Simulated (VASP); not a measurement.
Write the native input for VASP 6.6.1 that does the following.

- Task: single point
- Functional: PBE
- Potentials or basis: VASP PAW PBE potentials, release 64 (In_d, Te)
- Cutoff: 500 eV
- k mesh: 3 × 3 × 3
- Occupations: gaussian, width 0.2 eV
- Spin: no spin polarisation
- Dipole correction: no
- Further INCAR settings: ALGO = Normal; EDIFF = 1e-06; NBANDS = 26

The structure of InTe4 lies in POSCAR:

```
InTe4
1.0
    5.8114877527      0.0000000000      0.0000000000
    0.0000000000      5.8114877527      0.0000000000
    0.0000000000      0.0000000000      5.8114877527
In Te
1 4
Direct
    0.0000000000      0.0000000000      0.0000000000
    0.0000000000      0.5000000000      0.5000000000
    0.5000000000      0.0000000000      0.5000000000
    0.5000000000      0.5000000000      0.0000000000
    0.5000000000      0.5000000000      0.5000000000
```

The cell was generated, and may not be a known phase.

One way to write it, as run:

INCAR

```
PREC = Accurate
ENCUT = 500
EDIFF = 1E-6
ISMEAR = 0
SIGMA = 0.2
LREAL = False
LASPH = True
NELM = 120
ALGO = Normal
ISIF = 2
LWAVE = False
LCHARG = True
GGA = PE
LELF = True
LVHAR = True
NBANDS = 26
GGA_COMPAT = False
```

KPOINTS

```
Automatic mesh
0
Gamma
  3 3 3
```

Potentials or basis: VASP PAW PBE potentials, release 64 (In_d, Te).

The run is started by

```bash
$ cat potpaw_PBE.64/In_d/POTCAR potpaw_PBE.64/Te/POTCAR > POTCAR
$ mpirun -np 1 vasp_std > vasp.out
```

Results of the run:

* Pressure: 0.1 GPa
* Band gap on the k mesh: zero (an odd number of electrons rules out a gap without spin polarisation)

Caveat: the k points lie up to 0.36 Å⁻¹ apart, too coarse for converged energies and pressures of a metal; spin-orbit coupling is left out, which moves the levels of the heavy elements; an odd number of electrons without spin polarisation forces a metal; a magnetic or distorted state may lie lower.

Wall time 30 s on 1 thread of Intel(R) Xeon(R) Processor (Emerald Rapids), with other jobs on the host, peak memory 0.25 GiB.
